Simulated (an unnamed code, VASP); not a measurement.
One calculation of KBr, two programs

```
CELL_PARAMETERS angstrom
4.55930 0.00000 0.00000
-2.27965 3.94847 0.00000
0.00000 0.00000 8.44192
ATOMIC_POSITIONS crystal
K 0.00000 0.00000 0.00000
K 0.00000 0.00000 0.50000
Br 0.33333 0.66667 0.25000
Br 0.66667 0.33333 0.75000
```

Change from the starting cell: uniaxial_z strain +5.3%.

Alike in both runs: task single point; functional r2SCAN; k mesh 6 × 6 × 4; no spin polarisation.

```csv
,VASP,unnamed code
version,VASP 6.6.1,unnamed code
potentials or method,"VASP PAW PBE potentials, release 64 (K_sv, Br)","plane waves, PAW"
plane-wave cutoff (eV),520,500
occupations,"gaussian, width 0.01 eV",fixed
valence electrons in the cell,32,32
```

```csv
,VASP,unnamed code,unnamed code less VASP
gap on the k mesh at the Fermi level (eV),4.74,4.74,-0.002
pressure (GPa),-0.8,-0.8,+0.01
"traceless stress, the component that is largest in VASP (GPa)",-0.74,-0.75,-0.003
```

VASP's potentials were made for PBE, not for r2SCAN.

How long it took:

|  | VASP | unnamed code |
| --- | --- | --- |
| wall time | not given | 3 s |
| run on | 1 core | 4 threads |
| processor | AMD EPYC 9R45 (Zen 5) | not recorded |
| launch command | `mpirun -np 1 vasp_std > vasp.out` | `dft run input.yaml --threads 4 --pin off --max-ram 3686MiB --backend cpu --events-out ev --progress --plain --runs-dir out` |

Each time is that of a single run on a shared host, so it is rough. A time includes anything else that the run computed. The unnamed code was a development build.
